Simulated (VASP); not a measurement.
Set up this calculation in VASP 6.6.1, as the native input.

- Task: single point
- Functional: PBE
- Potentials or basis: VASP PAW PBE potentials, release 64 (N, As, B)
- Cutoff: 600 eV
- k mesh: 8 × 8 × 8
- Occupations: fermi-dirac, width 0.02 eV
- Spin: no spin polarisation
- Dipole correction: no
- Further INCAR settings: ALGO = Normal; EDIFF = 1e-06; NBANDS = 16

The structure of B2AsN lies in POSCAR:

```
B2AsN
1.0
    1.5296696340      0.8831551750      5.0282987288
   -1.5296696340      0.8831551750      5.0282987288
    0.0000000000     -1.7663103500      5.0282987288
N As B
1 1 2
Direct
    0.0039915950      0.0039915950      0.0039915950
    0.4995840254      0.4995840254      0.4995840254
    0.6374940077      0.6374940077      0.6374940077
    0.1089303720      0.1089303720      0.1089303720
```

One way to write it, as run:

INCAR

```
SYSTEM = B2AsN
PREC     = Accurate       ! precision mode
ENCUT    = 600            ! plane-wave cutoff, eV
EDIFF    = 1E-6           ! SCF threshold, eV
ISMEAR   = -1             ! smearing method
SIGMA    = 0.02           ! smearing width, eV
LREAL    = .False.        ! projectors in reciprocal space
LASPH    = .True.         ! aspherical terms in the spheres
NELM     = 120            ! most SCF steps
ALGO     = Normal         ! electronic algorithm
ISIF     = 2              ! what is computed and relaxed
LWAVE    = .False.        ! write WAVECAR
LCHARG   = .False.        ! write CHGCAR
GGA      = PE             ! functional
NBANDS   = 16             ! bands
GGA_COMPAT= .False.
```

KPOINTS

```
regular mesh
0
Gamma
  8 8 8
  0 0 0
```

Potentials or basis: VASP PAW PBE potentials, release 64 (N, As, B).

Command:

```console
$ cat potpaw_PBE.64/N/POTCAR potpaw_PBE.64/As/POTCAR potpaw_PBE.64/B/POTCAR > POTCAR
$ mpirun -np 1 vasp_std > vasp.out
```

Results of the run:

- Pressure: -4.7 GPa
- Largest force: 0.192 eV/Å
- Band gap on the k mesh: zero (bands 8 and 9 overlap by 0.15 eV)

Caveat: the cell stands under tension; semilocal functionals underestimate gaps, and a narrow one can read as zero.

It took 2.2 min on 1 thread of Intel Xeon 8481C (shared host), peak memory 0.34 GiB.
